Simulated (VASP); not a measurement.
Set up this calculation in VASP 6.6.1, as the native input.

```
Task                   : single point
Functional             : PBEsol
Potentials or basis    : VASP PAW PBE potentials, release 64 (Se)
Cutoff                 : 500 eV
k mesh                 : 7 × 7 × 6
Occupations            : fermi-dirac, width 0.05 eV
Spin                   : no spin polarisation
Dipole correction      : no
Further INCAR settings : ALGO = Normal; EDIFF = 1e-06; NBANDS = 16
```

The structure of Se lies in POSCAR:

```
Se
1.0
    4.2814113462      0.0000000000      0.0000000000
   -2.1407056731      3.7078109899      0.0000000000
    0.0000000000      0.0000000000      5.1517440000
Se
3
Direct
    0.7746000000      0.7746000000      0.0000000000
    0.0000000000      0.2254000000      0.6666666667
    0.2254000000      0.0000000000      0.3333333333
```

These files were run (other wordings do the same):

INCAR

```
SYSTEM = Se
PREC = Accurate
ENCUT = 500
EDIFF = 1E-6
ISMEAR = -1
SIGMA = 0.05
LREAL = .False.
LASPH = .True.
NELM = 120
ALGO = Normal
ISIF = 2
LWAVE = .False.
LCHARG = .False.
GGA = PS
NBANDS = 16
GGA_COMPAT = .False.
```

KPOINTS

```
Automatic mesh
0
Gamma
  7 7 6
  0 0 0
```

Potentials or basis: VASP PAW PBE potentials, release 64 (Se).

The run is started by

```bash
$ cat potpaw_PBE.64/Se/POTCAR > POTCAR
$ mpirun -np 1 vasp_std > vasp.out
```

It gave:

- Pressure: -1.0 GPa
- Largest force: 0.248 eV/Å
- Band gap on the k mesh: 0.86 eV (least direct gap 1.11 eV)

Caveat: the PAW data sets were made with another functional, which shifts forces and pressure a little.

Wall time 22 s on 1 thread of Intel(R) Xeon(R) Platinum 8375C CPU @ 2.90GHz (Ice Lake), on a shared host, peak memory 0.2 GiB.
